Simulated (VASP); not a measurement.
## Mg2C3: single point with PBE

Mg2C3:

```xyz
5
Lattice="2.4144 -2.3500 -0.0033 2.4144 2.3500 -0.0033 -1.2331 0.0000 4.8602" Properties=species:S:1:pos:R:3 pbc="T T T"
Mg   -0.0685    0.0000    3.8932
Mg    3.6642    0.0000    0.9604
C     2.4660    0.0000    3.5771
C     1.1297    0.0000    1.2764
C     1.7978    0.0000    2.4268
```

```json
{"Program": "VASP 6.6.1", "Task": "single point", "Functional": "PBE", "Potentials or basis": "VASP PAW PBE potentials, release 64 (Mg, C)", "Cutoff": "600 eV", "k mesh": "6 × 6 × 4", "Occupations": "gaussian, width 0.1 eV", "Spin": "no spin polarisation", "Dipole correction": "no", "Further INCAR settings": "ALGO = Normal; EDIFF = 1e-06; NBANDS = 16"}
```

| Property | Result |
| --- | --- |
| Pressure | -0.3 GPa |
| Largest force | 0.076 eV/Å |
| Band gap on the k mesh | 1.71 eV (least direct gap 2.36 eV) |

Forces on the atoms (eV/Å):
```
Mg  -0.001  0.000  0.018
Mg   0.001  0.000 -0.018
C    0.028  0.000  0.070
C   -0.028  0.000 -0.070
C    0.000  0.000  0.000
```

Stress tensor (GPa, compression positive):
```
-0.40  0.00  0.19
 0.00 -0.54  0.00
 0.19  0.00  0.15
```

Levels at points of the mesh, in eV from the valence-band top:
```tsv
k point	band 4	band 5	band 6	band 7	band 8	band 9	band 10	band 11	band 12	band 13
(0.00, 0.00, 0.00)	-4.12	-3.38	-3.00	-1.48	-0.71	3.26	3.47	4.11	7.39	7.67
(0.50, 0.00, 0.00)	-5.20	-4.77	-3.22	-3.15	-0.15	2.99	4.57	6.16	6.51	7.77
(0.50, 0.50, 0.00)	-5.79	-5.43	-3.76	-2.39	-1.18	1.71	1.96	3.05	5.52	9.51
(0.00, 0.00, 0.50)	-4.38	-3.82	-3.56	-0.98	0.00	3.15	3.45	3.97	5.80	7.05
(0.50, 0.00, 0.50)	-6.40	-4.08	-3.18	-1.32	-0.24	2.12	3.84	5.72	6.50	7.17
(0.50, 0.50, 0.50)	-5.86	-5.17	-3.97	-2.93	-2.05	2.08	3.40	5.46	6.37	7.60
```

It took 30 s on 1 thread of Intel(R) Xeon(R) Processor (Emerald Rapids) (shared host), peak memory 0.2 GiB.

A k mesh can miss the band edges. A hybrid or GW would open this gap; PBE tends to underestimate it.
